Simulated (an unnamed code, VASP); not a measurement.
# One calculation of ZrO2, two programs

```xyz
6
Lattice="4.8677 0.0000 0.0000 0.0000 4.8677 0.0000 0.0000 0.0000 3.0616" Properties=species:S:1:pos:R:3 pbc="T T T"
Zr    0.0000    0.0000    0.0000
Zr    2.4338    2.4338    1.5308
O     3.3793    1.4883    0.0000
O     0.9455    0.9455    1.5308
O     3.9221    3.9221    1.5308
O     1.4883    3.3793    0.0000
```

Change from the starting cell: strain -0.0600 x Voigt [0, 0, 1, 0, 0, 0], atoms carried along.

Alike in both runs: task single point; functional r2SCAN; k mesh 6 × 6 × 8; occupations gaussian, width 0.05 eV; no spin polarisation.

|  | VASP | unnamed code |
| --- | --- | --- |
| version | VASP 6.6.1 | unnamed code |
| potentials or method | VASP PAW PBE potentials, release 64 (Zr_sv, O) | scalar-relativistic, plane waves, PAW |
| plane-wave cutoff (eV) | 660 | 500 |
| valence electrons in the cell | 48 | 48 |

|  | VASP | unnamed code | unnamed code less VASP |
| --- | --- | --- | --- |
| gap on the k mesh at the Fermi level (eV) | 4.37 | 4.39 | +0.018 |
| least direct gap on the mesh (eV) | 4.43 | 4.45 | +0.016 |
| pressure (GPa) | 19.8 | 19.5 | -0.26 |
| traceless stress, the component that is largest in VASP (GPa) | 17.26 | 16.95 | -0.308 |
| rms of the force components (eV/Å) | 0.356 | 0.337 | -0.0192 |

VASP's potentials were made for PBE, not for r2SCAN. Atom by atom the forces differ by 0.019 eV/Å (rms over components). The functional is the same, so the differences come from potentials, cutoffs and numerics.

How long it took:

|  | VASP | unnamed code |
| --- | --- | --- |
| wall time | not given | 24 s |
| run on | 1 core | 1 thread |
| processor | virtual AMD Turin | Intel Xeon at 2.5 GHz (Skylake/Cascade Lake) |
| launch command | `mpirun -np 1 vasp_std > vasp.out` | `dft run input.yaml --threads 1 --pin off --max-ram 2560MiB --backend cpu --events-out ev --progress --plain --runs-dir out` |

Each run was timed once on a host shared with other jobs, which can slow it. A run may also have computed things that aren't shown. The unnamed code was a development build. These times show the scale of the cost.
